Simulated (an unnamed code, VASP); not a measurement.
**SrC2: VASP beside the unnamed code**

Contents of INCAR:

```
  PREC = Accurate
  ENCUT = 520
  EDIFF = 1E-6
  ISMEAR = -1
  SIGMA = 0.05
  LREAL = F
  LASPH = T
  NELM = 80
  ALGO = Normal
  ISIF = 2
  LWAVE = F
  LCHARG = F
  NBANDS = 16
```

KPOINTS

```
Automatic mesh
0
Gamma
  12 12 12
```

POSCAR

```
SrC2
1.0
   -2.0548085597      2.0548085597      3.3907142034
    2.0548085597     -2.0548085597      3.3907142034
    2.0548085597      2.0548085597     -3.3907142034
Sr C
1 2
Direct
    0.0000000000      0.0000000000      0.0000000000
    0.4074913064      0.4074913064      0.0000000000
    0.5925086936      0.5925086936      0.0000000000
```

Input for the unnamed code:

```yaml
crystal:
  lattice:
    - [-2.0548085597, 2.0548085597, 3.3907142034]
    - [2.0548085597, -2.0548085597, 3.3907142034]
    - [2.0548085597, 2.0548085597, -3.3907142034]
  atoms:
    - { symbol: Sr, position: [0.0, 0.0, 0.0] }
    - { symbol: C, position: [0.4074913064, 0.4074913064, 0.0] }
    - { symbol: C, position: [0.5925086936, 0.5925086936, 0.0] }
kpoints:
  mp_grid: { grid: [12, 12, 12] }
  band_path:
    path:
      - [0.0, 0.0, 0.0]
      - [0.0, 0.0, 0.5]
      - [0.25, 0.25, 0.25]
      - [0.0, 0.5, 0.0]
      - [0.0, 0.0, 0.0]
      - [0.5, 0.5, -0.5]
      - [0.3418121949, 0.6581878051, -0.3418121949]
      - [-0.3418121949, 0.3418121949, 0.3418121949]
      - [0.0, 0.0, 0.0]
    npoints: 6
scf:
  occupations: { method: fermi_dirac, width: 0.05 }
hamiltonian:
  xc: lda
  pseudopotentials: { kind: paw }
output:
  forces: true
  stress: true
  eigenvalues: true
  populations: true
```

Change from the starting cell: volume scaled by 1, PAW files.

Alike in both runs: task single point; functional LDA; k mesh 12 × 12 × 12; occupations fermi-dirac, width 0.05 eV; no spin polarisation.

|  | VASP | unnamed code |
| --- | --- | --- |
| version | VASP 6.6.1 | unnamed code |
| potentials or method | VASP PAW LDA potentials, release 64 (Sr_sv, C) | PAW with the unnamed code's default frozen-core files, scalar-relativistic |
| plane-wave cutoff (eV) | 520 | 420 |
| valence electrons in the cell | 18 | 18 |

|  | VASP | unnamed code | unnamed code less VASP |
| --- | --- | --- | --- |
| pressure (GPa) | -3.2 | -3.6 | -0.34 |
| traceless stress, the component that is largest in VASP (GPa) | 0.25 | 0.00 | -0.247 |
| rms of the force components (eV/Å) | 0.040 | 0.001 | -0.0388 |

LDA's correlation is that of Perdew and Zunger in VASP and of Perdew and Wang (1992) in the unnamed code. Atom by atom the forces differ by 0.040 eV/Å (rms over components).

Run times:

- unnamed code: 7.3 s of wall time on 1 thread of an Arm Neoverse V2, started by `dft run input.yaml --threads 1 --pin off --max-ram 3072MiB --backend cpu --events-out ev --progress --plain --runs-dir out`.

Each time is that of a single run on a shared host, so it is rough. A time includes anything else that the run computed. The unnamed code was a development build.
